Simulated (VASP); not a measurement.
# BaC3 (P6_3/mmc) in VASP: notebook, part 2 of 2

VASP 6.6.1.

### Step 3. Relaxation of cell and atoms, PBE

This run uses another cell than the first one, of 15.31 Å³/atom.

Input file INCAR:

```
PREC = Accurate
ENCUT = 600
EDIFF = 1E-7
ISMEAR = 0
SIGMA = 0.1
LREAL = False
LASPH = True
NELM = 80
ALGO = Normal
ISIF = 3
LWAVE = False
LCHARG = False
GGA = PE
IBRION = 2
NSW = 90
EDIFFG = -0.04
```

Input file KPOINTS:

```
regular mesh
0
Gamma
  6 6 4
```

Input file POSCAR:

```
BaC3
1.0
    5.6060572097      0.0000000000      0.0000000000
   -2.8030286049      4.8549879587      0.0000000000
    0.0000000000      0.0000000000      4.4997258823
Ba C
2 6
Direct
    0.3333333333      0.6666666667      0.2500000000
    0.6666666667      0.3333333333      0.7500000000
    0.8330000000      0.6660000000      0.2500000000
    0.1670000000      0.8330000000      0.7500000000
    0.3340000000      0.1670000000      0.2500000000
    0.1670000000      0.3340000000      0.7500000000
    0.8330000000      0.1670000000      0.2500000000
    0.6660000000      0.8330000000      0.7500000000
```

Potentials or basis: VASP PAW PBE potentials, release 64 (Ba_sv, C).

The run is started by

```sh
$ cat potpaw_PBE.64/Ba_sv/POTCAR potpaw_PBE.64/C/POTCAR > POTCAR
$ mpirun -np 1 vasp_std > vasp.out
```

OUTCAR:

```text
PREC = Accurate
   ENCUT = 600
   EDIFF = 1E-7
   ISMEAR = 0
   LREAL = False
   LASPH = True
   NELM = 80
   ISIF = 3
   GGA = PE
   IBRION = 2
   NSW = 90
   EDIFFG = -0.04

 ion  position               nearest neighbor table
   1  0.333  0.667  0.250-   4 2.77   4 2.77   8 2.77   8 2.77   6 2.77   6 2.77   3 2.80   5 2.80
                             7 2.80   7 2.80   3 2.80   5 2.80   2 3.94   2 3.94   2 3.94   2 3.94
   2  0.667  0.333  0.750-   7 2.77   7 2.77   5 2.77   5 2.77   3 2.77   3 2.77   6 2.80   8 2.80
                             4 2.80   4 2.80   6 2.80   8 2.80   1 3.94   1 3.94   1 3.94   1 3.94
   3  0.833  0.666  0.250-   2 2.77   2 2.77   1 2.80   1 2.80
   4  0.167  0.833  0.750-   1 2.77   1 2.77   2 2.80   2 2.80
   5  0.334  0.167  0.250-   2 2.77   2 2.77   1 2.80   1 2.80
   6  0.167  0.334  0.750-   1 2.77   1 2.77   2 2.80   2 2.80
   7  0.833  0.167  0.250-   2 2.77   2 2.77   1 2.80   1 2.80
   8  0.666  0.833  0.750-   1 2.77   1 2.77   2 2.80   2 2.80

  LATTYP: Found a hexagonal cell.
 ALAT       =     5.6060572097
 C/A-ratio  =     0.8026542923

  Lattice vectors:

 A1 = (   5.6060572097,   0.0000000000,   0.0000000000)
 A2 = (  -2.8030286049,   4.8549879587,   0.0000000000)
 A3 = (   0.0000000000,   0.0000000000,   4.4997258823)

Analysis of symmetry for initial positions (statically):
=====================================================================
 Subroutine PRICEL returns:
 Original cell was already a primitive cell.

 Routine SETGRP: Setting up the symmetry group for a
 hexagonal supercell.

 Subroutine GETGRP returns: Found 24 space group operations
 (whereof 12 operations were pure point group operations)
 out of a pool of 24 trial point group operations.

The static configuration has the point symmetry D_3d.
 The point group associated with its full space group is D_6h.

Analysis of symmetry for dynamics (positions and initial velocities):
=====================================================================
 Subroutine PRICEL returns:
 Original cell was already a primitive cell.

 Routine SETGRP: Setting up the symmetry group for a
 hexagonal supercell.

 Subroutine GETGRP returns: Found 24 space group operations
 (whereof 12 operations were pure point group operations)
 out of a pool of 24 trial point group operations.

The dynamic configuration has the point symmetry D_3d.
 The point group associated with its full space group is D_6h.

 Subroutine INISYM returns: Found 24 space group operations
 (whereof 12 operations are pure point group operations),
 and found     1 'primitive' translations

----------------------------------------------------------------------------------------

                                     Primitive cell

  volume of cell :     122.4706

  direct lattice vectors                    reciprocal lattice vectors
     5.606057210  0.000000000  0.000000000     0.178378486  0.102986867  0.000000000
    -2.803028605  4.854987959  0.000000000     0.000000000  0.205973734  0.000000000
     0.000000000  0.000000000  4.499725882     0.000000000  0.000000000  0.222235760

  length of vectors
     5.606057210  5.606057210  4.499725882     0.205973734  0.205973734  0.222235760

  position of ions in fractional coordinates (direct lattice)
     0.333333333  0.666666667  0.250000000
     0.666666667  0.333333333  0.750000000
     0.833000000  0.666000000  0.250000000
     0.167000000  0.833000000  0.750000000
     0.334000000  0.167000000  0.250000000
     0.167000000  0.334000000  0.750000000
     0.833000000  0.167000000  0.250000000
     0.666000000  0.833000000  0.750000000
[... 35 lines left out ...]

 Found     21 irreducible k-points:

 Following reciprocal coordinates:
            Coordinates               Weight
  0.000000  0.000000  0.000000      1.000000
  0.166667  0.000000  0.000000      6.000000
  0.333333  0.000000  0.000000      6.000000
  0.500000  0.000000  0.000000      3.000000
  0.166667  0.166667  0.000000      6.000000
  0.333333  0.166667  0.000000     12.000000
[... 13 lines left out ...]
  0.333333  0.166667  0.500000     12.000000
  0.333333  0.333333  0.500000      2.000000
   k-points           NKPTS =     21   k-points in BZ     NKDIM =     21   number of bands    NBANDS=     27
   number of dos      NEDOS =    301   number of ions     NIONS =      8
   total plane-waves  NPLWV =  82944
   dimension x,y,z NGX =    48 NGY =   48 NGZ =   36
   dimension x,y,z NGXF=    96 NGYF=   96 NGZF=   72
   ions per type =               2   6
   NGX,Y,Z   is equivalent  to a cutoff of  14.23, 14.23, 13.30 a.u.
   NGXF,Y,Z  is equivalent  to a cutoff of  28.47, 28.47, 26.60 a.u.
 SYSTEM =  unknown system
   PREC   = accura    normal or accurate (medium, high low for compatibility)
   ISTART =      0    job   : 0-new  1-cont  2-samecut
   ICHARG =      2    charge: 1-file 2-atom 10-const
   ISPIN  =      1    spin polarized calculation?
   LNONCOLLINEAR =      F non collinear calculations
   LSORBIT =      F    spin-orbit coupling
   LASPH  =      T    aspherical Exc in radial PAW
   ENCUT  =  600.0 eV  44.10 Ry    6.64 a.u.  11.20 11.20  8.99*2*pi/ulx,y,z
   NELM   =     80;   NELMIN=  2; NELMDL= -5     # of ELM steps
   EDIFF  = 0.1E-06   stopping-criterion for ELM
   LREAL  =      F    real-space projection
   EDIFFG = -.4E-01   stopping-criterion for IOM
   NSW    =     90    number of steps for IOM
   IBRION =      2    ionic relax: 0-MD 1-quasi-New 2-CG
   NFREE  =      1    steps in history (QN), initial steepest desc. (CG)
   ISIF   =      3    stress and relaxation
   ISYM   =      2    0-nonsym 1-usesym 2-fastsym
   POTIM  = 0.5000    time-step for ionic-motion
   TEBEG  =    0.0;   TEEND  =   0.0 temperature during run
   PSTRESS=    0.0 pullay stress
   NELECT =      44.0000    total number of electrons
   NUPDOWN=      -1.0000    fix difference up-down
   EMIN   =  10.00;   EMAX   =-10.00  energy-range for DOS
   EFERMI =   0.00;   METHOD = LEGACY
   ISMEAR =     0;   SIGMA  =   0.10  broadening in eV -4-tet -1-fermi 0-gaus
   EFERMI_NEDOS =   21; number of points for ismear=-14 and -15
   IALGO  =     38    algorithm
   IMIX   =      4    mixing-type and parameters
     AMIX     =   0.40;   BMIX     =  1.00
     AMIX_MAG =   1.60;   BMIX_MAG =  1.00
  volume/ion in A,a.u.               =      15.31       103.31
  Fermi-wavevector in a.u.,A,eV,Ry     =   1.163809  2.199281 18.428438  1.354452
  Thomas-Fermi vector in A             =   2.300355
   LORBIT       =      0    0 simple, 1 ext, 2 COOP (PROOUT), +10 PAW based schemes
   GGA     = PE    functional components
   LHFCALC =     F    Hartree Fock is set to
   AEXX    =    0.0000 exact exchange contribution
   IVDW    =     0    specifies the selected vdW correction
   LEPSILON=     F    determine dielectric tensor
   LRPA    =     F    only Hartree local field effects (RPA)
 conjugate gradient relaxation of ions
 non-spin polarized calculation
 Gauss-broadening in eV      SIGMA  =   0.10
  energy-cutoff  :      600.00
  volume of cell :      122.47
 maximum number of plane-waves:      4134
 NGX is ok and might be reduce to    48

--------------------------------------- Ionic step        1  -------------------------------------------

 number of electron      43.9999999 magnetization

 Free energy of the ion-electron system (eV)
  ---------------------------------------------------
  ext. energy  EPLUGINS =         0.00000000
  ---------------------------------------------------
  free energy    TOTEN  =       -31.92448862 eV

  energy without entropy =      -31.88605487  energy(sigma->0) =      -31.90527175

------------------------ aborting loop because EDIFF is reached ----------------------------------------

  FORCE on cell =-STRESS in cart. coord.  units (eV):
  Direction    XX          YY          ZZ          XY          YZ          ZX
  --------------------------------------------------------------------------------------
  -------------------------------------------------------------------------------------
  Total        3.9014614      3.9014614     -4.4532249     -0.0000000     -0.0000000      0.0000000
  in kB       51.0394701     51.0394701    -58.2577180     -0.0000000     -0.0000000      0.0000000
  external PRESSURE =      14.6070740 kB  Pullay stress =       0.0000000 kB
[... 1384 lines left out ...]
     26       5.9052      0.00000
     27       5.9052      0.00000

[... ionic steps 4 to 25 ...]

--------------------------------------- Ionic step       26  -------------------------------------------

 number of electron      43.9999990 magnetization

------------------------ aborting loop because EDIFF is reached ----------------------------------------
[... 79 lines left out ...]
--------------------------------------- Ionic step       28  -------------------------------------------

 number of electron      43.9999992 magnetization

 Free energy of the ion-electron system (eV)
  ---------------------------------------------------
  ext. energy  EPLUGINS =         0.00000000
  ---------------------------------------------------
  free energy    TOTEN  =       -52.00801540 eV

  energy without entropy =      -52.00801540  energy(sigma->0) =      -52.00801540

 E-fermi :   1.7055     XC(G=0):  -8.5199

 val. band max:        1.2680976283   @ k =   0.0000   0.0000   0.0000
 cond. band min:       2.3576856034   @ k =   0.5000   0.0000   0.0000
 fundamental gap:      1.0895879751
 Fermi energy:         1.7055150608
[... 663 lines left out ...]
  FREE ENERGIE OF THE ION-ELECTRON SYSTEM (eV)
  ---------------------------------------------------
  free  energy   TOTEN  =       -52.0080153986 eV

  energy  without entropy=      -52.0080153986  energy(sigma->0) =      -52.00801540

 reached required accuracy - stopping structural energy minimisation
```

Wall time 20 min (1 thread of Intel Xeon 6975P-C (Granite Rapids), shared host); peak memory 0.36 GiB.

Results:

| Item | Value |
| --- | --- |
| Free energy | -52.0080 eV |
| Relaxed volume | 20.47 Å³/atom |
| Relaxed cell | a = 5.579 Å, b = 5.579 Å, c = 6.077 Å, α = 90.00°, β = 90.00°, γ = 120.00° |
| Space group after relaxing (to 0.1 Å) | P6_3/mmc (No. 194) |
| Pressure after relaxing | 0.0 GPa |
| Largest force after relaxing | 0.025 eV/Å |
| Band gap on the k mesh | 1.09 eV (least direct gap 1.27 eV) |

Forces in eV/Å, atoms in the order of the input:
```
Ba   0.000  0.000  0.000
Ba   0.000  0.000  0.000
C    0.000 -0.025  0.000
C    0.021 -0.012  0.000
C    0.021  0.012  0.000
C    0.000  0.025  0.000
C   -0.021  0.012  0.000
C   -0.021 -0.012  0.000
```

Final structure:
```cif
data_structure
_symmetry_space_group_name_H-M 'P 1'
_symmetry_Int_Tables_number 1
_cell_length_a 5.5787
_cell_length_b 5.5787
_cell_length_c 6.0769
_cell_angle_alpha 90.000
_cell_angle_beta 90.000
_cell_angle_gamma 120.000
_cell_volume 163.79
loop_
_atom_site_label
_atom_site_type_symbol
_atom_site_fract_x
_atom_site_fract_y
_atom_site_fract_z
_atom_site_occupancy
Ba1 Ba 0.33333 0.66667 0.25000 1
Ba2 Ba 0.66667 0.33333 0.75000 1
C1 C 0.91519 0.83038 0.25000 1
C2 C 0.08481 0.91519 0.75000 1
C3 C 0.16962 0.08481 0.25000 1
C4 C 0.08481 0.16962 0.75000 1
C5 C 0.91519 0.08481 0.25000 1
C6 C 0.83038 0.91519 0.75000 1
```

Levels at points of the mesh, in eV from the valence-band top:
| k point | band 18 | band 19 | band 20 | band 21 | band 22 | band 23 | band 24 | band 25 | band 26 | band 27 |
| --- | --- | --- | --- | --- | --- | --- | --- | --- | --- | --- |
| (0.00, 0.00, 0.00) | -2.28 | -0.32 | -0.32 | 0.00 | 0.00 | 1.78 | 1.78 | 3.35 | 3.35 | 3.67 |
| (0.50, 0.00, 0.00) | -1.88 | -1.32 | -0.95 | -0.56 | -0.18 | 1.09 | 1.61 | 3.78 | 4.26 | 4.37 |
| (0.00, 0.00, 0.50) | -2.77 | -0.26 | -0.26 | -0.26 | -0.26 | 3.38 | 3.38 | 3.38 | 3.38 | 4.77 |
| (0.50, 0.00, 0.50) | -2.04 | -0.98 | -0.98 | -0.46 | -0.46 | 2.24 | 2.24 | 2.85 | 2.85 | 4.81 |

Caveat: the volume moved by over 15 % at a fixed basis, so the end points are rough; spin-orbit coupling is left out, which moves the levels of the heavy elements. A k mesh can miss the band edges.

### Step 4. Relaxation of cell and atoms, PBE

This run uses another cell than the first one, of 20.84 Å³/atom.

Input file INCAR:

```
SYSTEM = BaC3
  PREC = Accurate
  ENCUT = 600
  EDIFF = 1E-6
  ISMEAR = 0
  SIGMA = 0.02
  LREAL = .False.
  LASPH = .True.
  NELM = 60
  ALGO = Normal
  ISIF = 3
  LWAVE = .False.
  LCHARG = .False.
  GGA = PE
  IBRION = 2
  NSW = 100
  EDIFFG = -0.01
```

Input file KPOINTS:

```
regular mesh
0
Gamma
  6 6 6
  0 0 0
```

Input file POSCAR:

```
BaC3
1.0
    5.5410954844      0.0000000000      0.0000000000
   -2.7705477422      4.7987294543      0.0000000000
    0.0000000000      0.0000000000      6.2696681806
Ba C
2 6
Direct
    0.3333333333      0.6666666667      0.2500000000
    0.6666666667      0.3333333333      0.7500000000
    0.9147157089      0.8294314178      0.2500000000
    0.0852842911      0.9147157089      0.7500000000
    0.1705685822      0.0852842911      0.2500000000
    0.0852842911      0.1705685822      0.7500000000
    0.9147157089      0.0852842911      0.2500000000
    0.8294314178      0.9147157089      0.7500000000
```

The run is started by

```sh
$ cat potpaw_PBE.64/Ba_sv/POTCAR potpaw_PBE.64/C/POTCAR > POTCAR
$ mpirun -np 1 vasp_std > vasp.out
```

Wall time 11 min (1 thread of Intel Xeon 6975P-C (Granite Rapids), shared host); peak memory 0.44 GiB.

The run converged. Its results:

```
Free energy                           : -52.1065 eV
Relaxed volume                        : 21.18 Å³/atom
Relaxed cell                          : a = 5.570 Å, b = 5.570 Å, c = 6.307 Å, α = 90.00°, β = 90.00°, γ = 120.00°
Space group after relaxing (to 0.1 Å) : P6_3/mmc (No. 194)
Energy gained by relaxing             : 0.8 meV/atom
Ionic steps                           : 13
Pressure after relaxing               : 0.0 GPa
Largest force after relaxing          : 0.009 eV/Å
Band gap on the k mesh                : 1.20 eV (least direct gap 1.39 eV)
```

Forces in eV/Å, atoms in the order of the input:
```
Ba   0.000  0.000  0.000
Ba   0.000  0.000  0.000
C    0.000  0.009  0.000
C   -0.008  0.004  0.000
C   -0.008 -0.004  0.000
C    0.000 -0.009  0.000
C    0.008 -0.004  0.000
C    0.008  0.004  0.000
```

The path:
```csv
step,energy change (eV),largest force (eV/Å),pressure (GPa),volume (Å³)
1,0.0000,0.1348,0.87,166.71
2,0.0263,0.9682,-1.49,169.47
3,-0.0029,0.1445,0.28,167.37
4,-0.0063,0.0081,0.03,168.87
5,-0.0063,0.0026,0.03,168.93
6,-0.0064,0.0185,0.06,169.01
7,-0.0064,0.0445,0.11,169.10
8,-0.0065,0.0412,0.11,169.12
9,-0.0065,0.0314,0.10,169.19
10,-0.0066,0.0122,0.06,169.33
11,-0.0067,0.0265,0.01,169.61
12,-0.0067,0.0163,0.02,169.53
13,-0.0067,0.0089,0.03,169.48
```

Final structure:
```xyz
8
Lattice="5.5703 0.0000 0.0000 -2.7852 4.8241 0.0000 0.0000 0.0000 6.3070" Properties=species:S:1:pos:R:3 pbc="T T T"
Ba    0.0000    3.2160    1.5768
Ba    2.7852    1.6080    4.7303
C     2.7852    4.0034    1.5768
C    -2.0745    4.4137    4.7303
C     0.7107    0.4103    1.5768
C     0.0000    0.8206    4.7303
C     4.8597    0.4103    1.5768
C     2.0745    4.4137    4.7303
```

Levels at points of the mesh, in eV from the valence-band top:
```
           k point  band 19  band 20  band 21  band 22  band 23  band 24  band 25  band 26
(0.00, 0.00, 0.00)    -0.26    -0.26     0.00     0.00     1.91     1.91     3.40     3.40
(0.50, 0.00, 0.00)    -1.24    -0.95    -0.49    -0.20     1.20     1.65     3.67     4.14
(0.00, 0.00, 0.50)    -0.21    -0.21    -0.21    -0.21     3.32     3.32     3.32     3.32
(0.50, 0.00, 0.50)    -0.97    -0.97    -0.41    -0.41     2.15     2.15     2.77     2.77
```

Caveat: spin-orbit coupling is left out, which moves the levels of the heavy elements. A k mesh can miss the band edges.

### Step 5. Overview

| task | cell | k mesh | cutoff (eV) | smearing | gap on the mesh (eV) | pressure (GPa) | relaxed volume (Å³/atom) | largest force (eV/Å) |
| --- | --- | --- | --- | --- | --- | --- | --- | --- |
| single point | a = 5.539, b = 5.539, c = 6.336 Å, angles 90.0, 90.0, 120.0°, 8 atoms, atomic positions A | 6 × 6 × 6 | 520 | gaussian 0.02 eV | 1.20 | 0.9 | - | 0.15 |
| relaxation of cell and atoms | relaxed from a = 5.606, b = 5.606, c = 4.500 Å, angles 90.0, 90.0, 120.0°, 8 atoms, atomic positions B | 6 × 6 × 4 | 600 | gaussian 0.1 eV | 1.09 | 0.0 | 20.47 | 0.02 |
| relaxation of cell and atoms | relaxed from a = 5.541, b = 5.541, c = 6.270 Å, angles 90.0, 90.0, 120.0°, 8 atoms, atomic positions A | 6 × 6 × 6 | 600 | gaussian 0.02 eV | 1.20 | 0.0 | 21.18 | 0.01 |

Alike in all rows: level PBE; potentials or basis VASP PAW PBE potentials, release 64 (Ba_sv, C); no spin polarisation.

Caveats: spin-orbit coupling is left out, which moves the levels of the heavy elements; the volume moved by over 15 % at a fixed basis, so the end points are rough (at least some runs).

Absolute energies hang on the potentials; compare differences alone.
